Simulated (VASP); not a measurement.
## CaSb2Au2: single point with PBE

CaSb2Au2:

```
Au Ca Sb
1.0
     4.48943    0.00000    0.00000
    -2.24472    3.88796    0.00000
     0.00000    0.00000    7.54540
Au Ca Sb
2 1 2
Direct
  0.33330 0.66670 0.63070
  0.66670 0.33330 0.36930
  0.00000 0.00000 0.00000
  0.33330 0.66670 0.25710
  0.66670 0.33330 0.74290
```

* Program: VASP 6.6.1
* Task: single point
* Functional: PBE
* Potentials or basis: VASP PAW PBE potentials, release 64 (Au, Ca_sv, Sb)
* Cutoff: 520 eV
* k mesh: 9 × 9 × 5
* Occupations: fermi-dirac, width 0.1 eV
* Spin: no spin polarisation

```json
{
 "Pressure": "1.3 GPa",
 "Largest force": "0.139 eV/Å",
 "Band gap on the k mesh": "zero (bands 21 and 22 overlap by 2.27 eV)"
}
```

Forces on the atoms (eV/Å):
```
Au   0.002 -0.001  0.139
Au  -0.002  0.001 -0.139
Ca   0.000  0.000  0.000
Sb   0.003 -0.001 -0.030
Sb  -0.003  0.001  0.030
```

Stress tensor (GPa, compression positive):
```
1.76 0.01 0.00
0.01 1.76 0.00
0.00 0.00 0.27
```

Levels at points of the mesh, in eV from the Fermi level:
```
           k point  band 17  band 18  band 19  band 20  band 21  band 22  band 23  band 24  band 25  band 26
(0.00, 0.00, 0.00)    -3.65     0.14     0.14     0.56     1.51     1.66     1.66     1.97     2.27     2.65
```

Run time: 9 min on 1 thread of Intel Xeon 8481C, with other jobs on the host, peak memory 0.58 GiB.

Caveat: spin-orbit coupling is left out, which moves the levels of the heavy elements.
